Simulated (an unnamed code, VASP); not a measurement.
RbZnBr3 in VASP and in the unnamed code

The input POSCAR:

```
RbZnBr3
1.0
    5.3535950305      0.0000000000      0.0000000000
    0.0000000000      5.3535950305      0.0000000000
    0.0000000000      0.0000000000      5.1604176240
Rb Zn Br
1 1 3
Direct
    0.0000000000      0.0000000000      0.0000000000
    0.5000000000      0.5000000000      0.5000000000
    0.5000000000      0.5000000000      0.0000000000
    0.5000000000      0.0000000000      0.5000000000
    0.0000000000      0.5000000000      0.5000000000
```

File INCAR.step1:

```
ALGO = Normal
EDIFF = 1E-4
ENCUT = 520
GGA = PE
ISMEAR = -1
LASPH = T
LCHARG = F
LREAL = F
LWAVE = T
NBANDS = 29
NELM = 80
PREC = Accurate
SIGMA = 0.02
```

Contents of INCAR.step2:

```
ALGO = Normal
EDIFF = 1E-7
ENCUT = 520
ISIF = 2
ISMEAR = -1
ISTART = 1
LASPH = T
LCHARG = F
LMIXTAU = T
LREAL = F
LWAVE = F
METAGGA = R2SCAN
NBANDS = 29
NELM = 80
PREC = Accurate
SIGMA = 0.02
```

Contents of KPOINTS:

```
k-points
0
Gamma
  6 6 6
```

Input for the unnamed code:

```yaml
crystal:
  lattice:
    - [5.3535950305, 0.0, 0.0]
    - [0.0, 5.3535950305, 0.0]
    - [0.0, 0.0, 5.160417624]
  atoms:
    - { symbol: Rb, position: [0.0, 0.0, 0.0] }
    - { symbol: Zn, position: [0.5, 0.5, 0.5] }
    - { symbol: Br, position: [0.5, 0.5, 0.0] }
    - { symbol: Br, position: [0.5, 0.0, 0.5] }
    - { symbol: Br, position: [0.0, 0.5, 0.5] }
kpoints:
  mp_grid: { grid: [6, 6, 6] }
  band_path:
    path: [[0.0, 0.0, 0.0], [0.0, 0.5, 0.0], [0.5, 0.5, 0.0], [0.5, 0.5, 0.5]]
    npoints: 1
hamiltonian:
  xc: r2scan
scf:
  occupations: { method: fermi_dirac, width: 0.02 }
  n_extra_bands: 5
output:
  forces: true
  stress: true
  eigenvalues: true
```

Change from the starting cell: epitaxial_xy strain +2.0%.

Alike in both runs: task single point; functional r2SCAN; k mesh 6 × 6 × 6; occupations fermi-dirac, width 0.02 eV; no spin polarisation.

```csv
,VASP,unnamed code
version,VASP 6.6.1,unnamed code
potentials or method,"VASP PAW PBE potentials, release 64 (Rb_sv, Zn, Br)","plane waves, PAW"
plane-wave cutoff (eV),520,500
valence electrons in the cell,42,42
```

VASP gave:

| Quantity | Value |
| --- | --- |
| pressure (GPa) | -0.6 |
| traceless stress, the component that is largest in VASP (GPa) | 0.64 |

Q: What did the unnamed code give for the same quantities?

A: Pressure (GPa): -0.6; traceless stress, the component that is largest in VASP (GPa): 0.65.

VASP's potentials were made for PBE, not for r2SCAN. The functional is the same, so the differences come from potentials, cutoffs and numerics.

Time and hardware:

|  | VASP | unnamed code |
| --- | --- | --- |
| wall time | not given | 5.6 s |
| run on | 1 core | 2 threads |
| processor | Intel Xeon 6975P-C (Granite Rapids) | not recorded |
| launch command | `mpirun -np 1 vasp_std > vasp.out` | `dft run input.yaml --threads 2 --pin off --max-ram 2211MiB --backend cpu --events-out ev --progress --plain --runs-dir out` |

Each run was timed once on a host shared with other jobs, which can slow it. A time includes anything else that the run computed. The unnamed code was a development build. These times show the scale of the cost.
